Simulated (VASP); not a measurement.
# Ti34W (a cell with a defect) in VASP: relaxation of the atoms with PBE

Aim: the relaxation of the atoms of Ti34W (a cell with a defect) with PBE.

All numbers are computed with VASP 6.6.1; they aren't measurements. Logs are shortened: lines on timing, memory, paths and dates and some standing lists are left out, and cuts for length are marked.

## (1) The cell of the first run

The cell holds a defect, 35 atoms: a = 8.818 Å, b = 8.818 Å, c = 9.297 Å, α = 90.00°, β = 90.00°, γ = 120.00°.

## (2) Relaxation of the atoms, PBE

Input file INCAR:

```
SYSTEM = Ti34W
PREC     = Accurate       ! precision mode
ENCUT    = 450            ! plane-wave cutoff, eV
EDIFF    = 1E-7           ! SCF threshold, eV
ISMEAR   = 1              ! smearing method
SIGMA    = 0.1            ! smearing width, eV
LREAL    = Auto         
LASPH    = .TRUE.         ! aspherical terms in the spheres
NELM     = 120            ! most SCF steps
ALGO     = Normal         ! electronic algorithm
ISIF     = 2              ! what is computed and relaxed
LWAVE    = .FALSE.        ! write WAVECAR
LCHARG   = .FALSE.        ! write CHGCAR
GGA      = PE             ! functional
IBRION   = 2              ! ionic algorithm
NSW      = 90             ! ionic steps
EDIFFG   = -0.02          ! ionic threshold
GGA_COMPAT= .FALSE.      
NELMIN   = 4
```

Input file KPOINTS:

```
Automatic mesh
0
G
  1 1 1
  0 0 0
```

Input file POSCAR:

```
Ti34W
1.0
    8.8180724700      0.0000000900      0.0000000000
   -4.4090363100      7.6366747300      0.0000000000
    0.0000000000      0.0000000000      9.2970418700
Ti W
34 1
Direct
    0.1111111100      0.2222222200      0.1250000000
    0.2222222200      0.1111111100      0.3750000000
    0.1111111100      0.2222222200      0.6250000000
    0.2222222200      0.1111111100      0.8750000000
    0.1111111100      0.5555555600      0.1250000000
    0.1111111100      0.5555555600      0.6250000000
    0.2222222200      0.4444444400      0.8750000000
    0.1111111100      0.8888888900      0.1250000000
    0.2222222200      0.7777777800      0.3750000000
    0.1111111100      0.8888888900      0.6250000000
    0.2222222200      0.7777777800      0.8750000000
    0.4444444400      0.2222222200      0.1250000000
    0.5555555600      0.1111111100      0.3750000000
    0.4444444400      0.2222222200      0.6250000000
    0.5555555600      0.1111111100      0.8750000000
    0.4444444400      0.5555555600      0.1250000000
    0.5555555600      0.4444444400      0.3750000000
    0.5555555600      0.4444444400      0.8750000000
    0.4444444400      0.8888888900      0.1250000000
    0.5555555600      0.7777777800      0.3750000000
    0.4444444400      0.8888888900      0.6250000000
    0.5555555600      0.7777777800      0.8750000000
    0.7777777800      0.2222222200      0.1250000000
    0.8888888900      0.1111111100      0.3750000000
    0.7777777800      0.2222222200      0.6250000000
    0.8888888900      0.1111111100      0.8750000000
    0.7777777800      0.5555555600      0.1250000000
    0.8888888900      0.4444444400      0.3750000000
    0.7777777800      0.5555555600      0.6250000000
    0.8888888900      0.4444444400      0.8750000000
    0.7777777800      0.8888888900      0.1250000000
    0.8888888900      0.7777777800      0.3750000000
    0.7777777800      0.8888888900      0.6250000000
    0.8888888900      0.7777777800      0.8750000000
    0.2222222200      0.4444444400      0.3750000000
```

Potentials or basis: VASP PAW PBE potentials, release 64 (Ti_sv, W_sv).

Command:

```sh
$ cat potpaw_PBE.64/Ti_sv/POTCAR potpaw_PBE.64/W_sv/POTCAR > POTCAR
$ mpirun -np 1 vasp_gam > vasp.out
```

OUTCAR:

```text
SYSTEM = Ti34W
   PREC = Accurate
   ENCUT = 450
   EDIFF = 1E-7
   ISMEAR = 1
   LREAL = Auto
   LASPH = .TRUE.
   NELM = 120
   ISIF = 2
   GGA = PE
   IBRION = 2
   NSW = 90
   EDIFFG = -0.02
   NELMIN = 4

 ion  position               nearest neighbor table
   1  0.111  0.222  0.125-   2 2.88   4 2.88  24 2.88  26 2.88   7 2.88  35 2.88
   2  0.222  0.111  0.375-   1 2.88   3 2.88  12 2.88  14 2.88   8 2.88  10 2.88  35 2.94
   3  0.111  0.222  0.625-   2 2.88   4 2.88  24 2.88  26 2.88   7 2.88  35 2.88
   4  0.222  0.111  0.875-   1 2.88   3 2.88  12 2.88  14 2.88   8 2.88  10 2.88
   5  0.111  0.556  0.125-  28 2.88  30 2.88   9 2.88  11 2.88   7 2.88  35 2.88
   6  0.111  0.556  0.625-  28 2.88  30 2.88   9 2.88  11 2.88   7 2.88  35 2.88
   7  0.222  0.444  0.875-  16 2.88   3 2.88   1 2.88   6 2.88   5 2.88
   8  0.111  0.889  0.125-   9 2.88  11 2.88  32 2.88  34 2.88   2 2.88   4 2.88
   9  0.222  0.778  0.375-   8 2.88  10 2.88  19 2.88  21 2.88   5 2.88   6 2.88  35 2.94
  10  0.111  0.889  0.625-   9 2.88  11 2.88  32 2.88  34 2.88   2 2.88   4 2.88
  11  0.222  0.778  0.875-   8 2.88  10 2.88  19 2.88  21 2.88   5 2.88   6 2.88
  12  0.444  0.222  0.125-   2 2.88   4 2.88  17 2.88  18 2.88  13 2.88  15 2.88
  13  0.556  0.111  0.375-  23 2.88  25 2.88  19 2.88  21 2.88  12 2.88  14 2.88
  14  0.444  0.222  0.625-   2 2.88   4 2.88  17 2.88  18 2.88  13 2.88  15 2.88
  15  0.556  0.111  0.875-  23 2.88  25 2.88  19 2.88  21 2.88  12 2.88  14 2.88
  16  0.444  0.556  0.125-   7 2.88  35 2.88  22 2.88  20 2.88  18 2.88  17 2.88
  17  0.556  0.444  0.375-  27 2.88  29 2.88  12 2.88  14 2.88  16 2.88  35 2.94
  18  0.556  0.444  0.875-  27 2.88  29 2.88  12 2.88  14 2.88  16 2.88
  19  0.444  0.889  0.125-   9 2.88  11 2.88  13 2.88  15 2.88  20 2.88  22 2.88
  20  0.556  0.778  0.375-  31 2.88  33 2.88  16 2.88  19 2.88  21 2.88  35 2.94
  21  0.444  0.889  0.625-   9 2.88  11 2.88  13 2.88  15 2.88  20 2.88  22 2.88
  22  0.556  0.778  0.875-  31 2.88  33 2.88  16 2.88  19 2.88  21 2.88
  23  0.778  0.222  0.125-  24 2.88  26 2.88  13 2.88  15 2.88  28 2.88  30 2.88
  24  0.889  0.111  0.375-  23 2.88  25 2.88   1 2.88   3 2.88  31 2.88  33 2.88  35 2.94
  25  0.778  0.222  0.625-  24 2.88  26 2.88  13 2.88  15 2.88  28 2.88  30 2.88
  26  0.889  0.111  0.875-  23 2.88  25 2.88   1 2.88   3 2.88  31 2.88  33 2.88
  27  0.778  0.556  0.125-  17 2.88  18 2.88  32 2.88  34 2.88  28 2.88  30 2.88
  28  0.889  0.444  0.375-   5 2.88   6 2.88  23 2.88  25 2.88  27 2.88  29 2.88  35 2.94
  29  0.778  0.556  0.625-  17 2.88  18 2.88  32 2.88  34 2.88  28 2.88  30 2.88
  30  0.889  0.444  0.875-   5 2.88   6 2.88  23 2.88  25 2.88  27 2.88  29 2.88
  31  0.778  0.889  0.125-  32 2.88  34 2.88  20 2.88  22 2.88  24 2.88  26 2.88
  32  0.889  0.778  0.375-  31 2.88  33 2.88   8 2.88  10 2.88  27 2.88  29 2.88
  33  0.778  0.889  0.625-  32 2.88  34 2.88  20 2.88  22 2.88  24 2.88  26 2.88
  34  0.889  0.778  0.875-  31 2.88  33 2.88   8 2.88  10 2.88  27 2.88  29 2.88
  35  0.222  0.444  0.375-  16 2.88   3 2.88   1 2.88   6 2.88   5 2.88  28 2.94   2 2.94  24 2.94
                            17 2.94   9 2.94  20 2.94

  LATTYP: Found a hexagonal cell.
 ALAT       =     8.8180724700
 C/A-ratio  =     1.0543167911

  Lattice vectors:

 A1 = (   8.8180724700,   0.0000000900,   0.0000000000)
 A2 = (  -4.4090363100,   7.6366747300,   0.0000000000)
 A3 = (   0.0000000000,   0.0000000000,   9.2970418700)

Analysis of symmetry for initial positions (statically):
=====================================================================
 Subroutine PRICEL returns:
 Original cell was already a primitive cell.

 Routine SETGRP: Setting up the symmetry group for a
 hexagonal supercell.

 Subroutine GETGRP returns: Found  2 space group operations
 (whereof  1 operations were pure point group operations)
 out of a pool of 24 trial point group operations.

The static configuration has the point symmetry C_1 .
 The point group associated with its full space group is C_1h.

Analysis of symmetry for dynamics (positions and initial velocities):
=====================================================================
 Subroutine PRICEL returns:
 Original cell was already a primitive cell.

 Routine SETGRP: Setting up the symmetry group for a
 hexagonal supercell.

 Subroutine GETGRP returns: Found  2 space group operations
 (whereof  1 operations were pure point group operations)
 out of a pool of 24 trial point group operations.

The dynamic configuration has the point symmetry C_1 .
 The point group associated with its full space group is C_1h.

 Subroutine INISYM returns: Found  2 space group operations
 (whereof  1 operations are pure point group operations),
 and found     1 'primitive' translations

----------------------------------------------------------------------------------------

                                     Primitive cell

[... 114 lines left out ...]
   k-points           NKPTS =      1   k-points in BZ     NKDIM =      1   number of bands    NBANDS=    253
   number of dos      NEDOS =    301   number of ions     NIONS =     35
   total plane-waves  NPLWV = 262144
   dimension x,y,z NGX =    64 NGY =   64 NGZ =   64
   dimension x,y,z NGXF=   128 NGYF=  128 NGZF=  128
   ions per type =              34   1
   NGX,Y,Z   is equivalent  to a cutoff of  12.07, 12.07, 11.44 a.u.
   NGXF,Y,Z  is equivalent  to a cutoff of  24.13, 24.13, 22.89 a.u.
 SYSTEM =  Ti34W
   PREC   = accura    normal or accurate (medium, high low for compatibility)
   ISTART =      0    job   : 0-new  1-cont  2-samecut
   ICHARG =      2    charge: 1-file 2-atom 10-const
   ISPIN  =      1    spin polarized calculation?
   LNONCOLLINEAR =      F non collinear calculations
   LSORBIT =      F    spin-orbit coupling
   LASPH  =      T    aspherical Exc in radial PAW
   ENCUT  =  450.0 eV  33.07 Ry    5.75 a.u.  15.25 15.25 16.08*2*pi/ulx,y,z
   NELM   =    120;   NELMIN=  4; NELMDL= -5     # of ELM steps
   EDIFF  = 0.1E-06   stopping-criterion for ELM
   LREAL  =      T    real-space projection
   EDIFFG = -.2E-01   stopping-criterion for IOM
   NSW    =     90    number of steps for IOM
   IBRION =      2    ionic relax: 0-MD 1-quasi-New 2-CG
   NFREE  =      1    steps in history (QN), initial steepest desc. (CG)
   ISIF   =      2    stress and relaxation
   ISYM   =      2    0-nonsym 1-usesym 2-fastsym
   POTIM  = 0.5000    time-step for ionic-motion
   TEBEG  =    0.0;   TEEND  =   0.0 temperature during run
   PSTRESS=    0.0 pullay stress
   NELECT =     422.0000    total number of electrons
   NUPDOWN=      -1.0000    fix difference up-down
   EMIN   =  10.00;   EMAX   =-10.00  energy-range for DOS
   EFERMI =   0.00;   METHOD = LEGACY
   ISMEAR =     1;   SIGMA  =   0.10  broadening in eV -4-tet -1-fermi 0-gaus
   EFERMI_NEDOS =   21; number of points for ismear=-14 and -15
   IALGO  =     38    algorithm
   IMIX   =      4    mixing-type and parameters
     AMIX     =   0.40;   BMIX     =  1.00
     AMIX_MAG =   1.60;   BMIX_MAG =  1.00
  volume/ion in A,a.u.               =      17.89       120.71
  Fermi-wavevector in a.u.,A,eV,Ry     =   1.435395  2.712503 28.032880  2.060359
  Thomas-Fermi vector in A             =   2.554698
   LORBIT       =      0    0 simple, 1 ext, 2 COOP (PROOUT), +10 PAW based schemes
   GGA     = PE    functional components
   LHFCALC =     F    Hartree Fock is set to
   AEXX    =    0.0000 exact exchange contribution
   IVDW    =     0    specifies the selected vdW correction
   LEPSILON=     F    determine dielectric tensor
   LRPA    =     F    only Hartree local field effects (RPA)
 conjugate gradient relaxation of ions
 non-spin polarized calculation
 Methfessel and Paxton  Order N= 1 SIGMA  =   0.10
  energy-cutoff  :      450.00
  volume of cell :      626.07
 maximum number of plane-waves:      6773
 NGX is ok and might be reduce to    64
   NGX = 31   NGY = 31   NGZ = 33

--------------------------------------- Ionic step        1  -------------------------------------------

 number of electron     422.0000168 magnetization

 Free energy of the ion-electron system (eV)
  ---------------------------------------------------
  ext. energy  EPLUGINS =         0.00000000
  ---------------------------------------------------
  free energy    TOTEN  =      -277.37722235 eV

  energy without entropy =     -277.34464231  energy(sigma->0) =     -277.36636234

------------------------ aborting loop because EDIFF is reached ----------------------------------------

  FORCE on cell =-STRESS in cart. coord.  units (eV):
  Direction    XX          YY          ZZ          XY          YZ          ZX
  --------------------------------------------------------------------------------------
  -------------------------------------------------------------------------------------
  Total       -9.6131831    -10.4498993    -15.7133961      0.7246175      0.6730256      1.1657145
  in kB      -24.6011297    -26.7423730    -40.2122055      1.8543711      1.7223420      2.9831839
  external PRESSURE =     -30.5185694 kB  Pullay stress =       0.0000000 kB
[... 188 lines left out ...]
  FREE ENERGIE OF THE ION-ELECTRON SYSTEM (eV)
  ---------------------------------------------------
  free  energy   TOTEN  =      -277.4762423957 eV

  energy  without entropy=     -277.4519117770  energy(sigma->0) =     -277.46813219

[... ionic steps 4 to 12 ...]

--------------------------------------- Ionic step       13  -------------------------------------------

 number of electron     422.0000057 magnetization

------------------------ aborting loop because EDIFF is reached ----------------------------------------
[... 133 lines left out ...]
--------------------------------------- Ionic step       15  -------------------------------------------

 number of electron     422.0000071 magnetization

 Free energy of the ion-electron system (eV)
  ---------------------------------------------------
  ext. energy  EPLUGINS =         0.00000000
  ---------------------------------------------------
  free energy    TOTEN  =      -277.52903509 eV

  energy without entropy =     -277.50862670  energy(sigma->0) =     -277.52223230

 E-fermi :   7.9926     XC(G=0): -11.3730

 val. band max:        7.9889917314   @ k =   0.0000   0.0000   0.0000
 cond. band min:       7.9983453166   @ k =   0.0000   0.0000   0.0000
 fundamental gap:      0.0093535852
 Fermi energy:         7.9925795796

 k-point     1 :       0.0000    0.0000    0.0000
  band No.  band energies     occupation
      1     -65.6731      2.00000
      2     -48.8229      2.00000
      3     -48.7851      2.00000
      4     -48.7744      2.00000
      5     -48.7655      2.00000
      6     -48.7542      2.00000
[... 215 lines left out ...]
    222       8.5748     -0.00000
    223       8.5772     -0.00000
 [bands above 223 left out]

------------------------ aborting loop because EDIFF is reached ----------------------------------------

  FORCE on cell =-STRESS in cart. coord.  units (eV):
  Direction    XX          YY          ZZ          XY          YZ          ZX
  --------------------------------------------------------------------------------------
  -------------------------------------------------------------------------------------
  Total      -10.3834079    -10.0847411    -15.8527021     -0.2586530      0.8957529      1.5514889
  in kB      -26.5722146    -25.8078954    -40.5687040     -0.6619199      2.2923242      3.9704204
  external PRESSURE =     -30.9829380 kB  Pullay stress =       0.0000000 kB
[... 50 lines left out ...]
  FREE ENERGIE OF THE ION-ELECTRON SYSTEM (eV)
  ---------------------------------------------------
  free  energy   TOTEN  =      -277.5290350945 eV

  energy  without entropy=     -277.5086266974  energy(sigma->0) =     -277.52223230

 reached required accuracy - stopping structural energy minimisation
```

It took 2.5 h on 1 thread of Intel Xeon 8259CL, shared host; peak memory 0.63 GiB.

Results:

```yaml
Free_energy: -277.5290 eV
Energy_gained_by_relaxing: 4.3 meV/atom
Ionic_steps: 15
Pressure_after_relaxing: -3.1 GPa
Largest_force_after_relaxing: 0.016 eV/Å
```

Forces in eV/Å, atoms in the order of the input:
```
Ti   0.013  0.007  0.005
Ti   0.002 -0.001  0.007
Ti  -0.005 -0.004  0.002
Ti  -0.001  0.002 -0.004
Ti   0.013  0.008  0.005
Ti  -0.006 -0.003  0.002
Ti   0.009  0.005 -0.002
Ti  -0.002 -0.001 -0.002
Ti   0.000  0.002  0.007
Ti  -0.014 -0.008  0.004
Ti   0.001 -0.002 -0.004
Ti  -0.002  0.001  0.005
Ti   0.001  0.001 -0.012
Ti  -0.006 -0.005 -0.005
Ti   0.007  0.004 -0.010
Ti   0.006  0.003 -0.004
Ti   0.006 -0.004 -0.001
Ti   0.003  0.005  0.001
Ti   0.000 -0.002  0.005
Ti  -0.001  0.007 -0.001
Ti  -0.007 -0.003 -0.005
Ti   0.006  0.000  0.001
Ti  -0.002 -0.001 -0.005
Ti  -0.002  0.004  0.001
Ti  -0.006 -0.003 -0.003
Ti  -0.001 -0.003  0.013
Ti  -0.003  0.003 -0.001
Ti   0.003 -0.004  0.001
Ti  -0.005 -0.007 -0.003
Ti  -0.003  0.001  0.013
Ti   0.001 -0.004 -0.001
Ti   0.003  0.002 -0.001
Ti  -0.009 -0.001 -0.003
Ti  -0.001  0.000 -0.002
W    0.003  0.002 -0.002
```

Stress tensor (GPa, compression positive):
```
-2.66 -0.07  0.40
-0.07 -2.58  0.23
 0.40  0.23 -4.06
```

The path:
| step | energy change (eV) | largest force (eV/Å) | pressure (GPa) |
| --- | --- | --- | --- |
| 1 | 0.0000 | 0.4322 | -3.05 |
| 2 | -0.0637 | 0.2521 | -3.07 |
| 3 | -0.0990 | 0.1497 | -3.05 |
| 4 | -0.1106 | 0.0982 | -3.06 |
| 5 | -0.1171 | 0.1193 | -3.08 |
| 6 | -0.1227 | 0.0910 | -3.08 |
| 7 | -0.1262 | 0.0800 | -3.08 |
| 8 | -0.1314 | 0.0579 | -3.08 |
| 9 | -0.1403 | 0.0732 | -3.07 |
| 10 | -0.1410 | 0.1054 | -3.07 |
| 11 | -0.1457 | 0.0741 | -3.07 |
| 12 | -0.1487 | 0.0452 | -3.08 |
| 13 | -0.1506 | 0.0269 | -3.09 |
| 14 | -0.1512 | 0.0284 | -3.10 |
| 15 | -0.1518 | 0.0164 | -3.10 |

Final structure:
```
Ti W
1.0
     8.81807    0.00000    0.00000
    -4.40904    7.63667    0.00000
     0.00000    0.00000    9.29704
Ti W
34 1
Direct
  0.10777 0.22426 0.12283
  0.21227 0.10950 0.37319
  0.12300 0.22807 0.62269
  0.23107 0.11527 0.87380
  0.10777 0.55018 0.12283
  0.12300 0.56160 0.62269
  0.22940 0.44804 0.87632
  0.10908 0.88787 0.12401
  0.21227 0.76944 0.37319
  0.11849 0.89258 0.62409
  0.23107 0.78246 0.87380
  0.44627 0.22422 0.12739
  0.54512 0.10589 0.37643
  0.44547 0.22438 0.62726
  0.56176 0.11421 0.87574
  0.44446 0.55556 0.12285
  0.53952 0.43923 0.37807
  0.56312 0.44827 0.87506
  0.44627 0.88871 0.12739
  0.53952 0.76695 0.37807
  0.44547 0.88776 0.62726
  0.56312 0.78152 0.87506
  0.77481 0.22074 0.12446
  0.87933 0.10606 0.37482
  0.78477 0.22572 0.62458
  0.89519 0.11281 0.87380
  0.77318 0.55134 0.12625
  0.87933 0.43993 0.37482
  0.78807 0.56603 0.62523
  0.89519 0.44904 0.87380
  0.77318 0.88851 0.12625
  0.88132 0.77399 0.37499
  0.78807 0.88871 0.62523
  0.89562 0.78114 0.87618
  0.20226 0.43446 0.37457
```

Caveat: the k points lie up to 0.82 Å⁻¹ apart, too coarse for converged energies, forces and pressures; spin-orbit coupling is left out, which moves the levels of the heavy elements.
